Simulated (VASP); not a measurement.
# O: single point with PBE

The system is O.

```
CELL_PARAMETERS angstrom
0.00000 2.18756 2.18756
2.18756 0.00000 2.18756
2.18756 2.18756 0.00000
ATOMIC_POSITIONS crystal
O 0.00000 0.00000 0.00000
O 0.25000 0.25000 0.25000
```

```
Program             : VASP 6.6.1
Task                : single point
Functional          : PBE
Potentials or basis : VASP PAW PBE potentials, release 64 (O)
Cutoff              : 520 eV
k mesh              : 43 × 43 × 43
Occupations         : fermi-dirac, width 0.0612256 eV
Spin                : no spin polarisation
```

| Quantity | Value |
| --- | --- |
| Pressure | 2.4 GPa |
| Band gap on the k mesh | zero (bands 6 and 7 overlap by 1.09 eV) |

Levels at points of the mesh, in eV from the Fermi level:
| k point | band 3 | band 4 | band 5 | band 6 | band 7 | band 8 | band 9 | band 10 |
| --- | --- | --- | --- | --- | --- | --- | --- | --- |
| (0.00, 0.00, 0.00) | -3.84 | -3.84 | -3.84 | -0.66 | -0.66 | -0.66 | 9.92 | 23.81 |

Wall time 2.1 min on 1 thread of Intel(R) Xeon(R) 6975P-C (Granite Rapids) (shared host), peak memory 0.48 GiB.
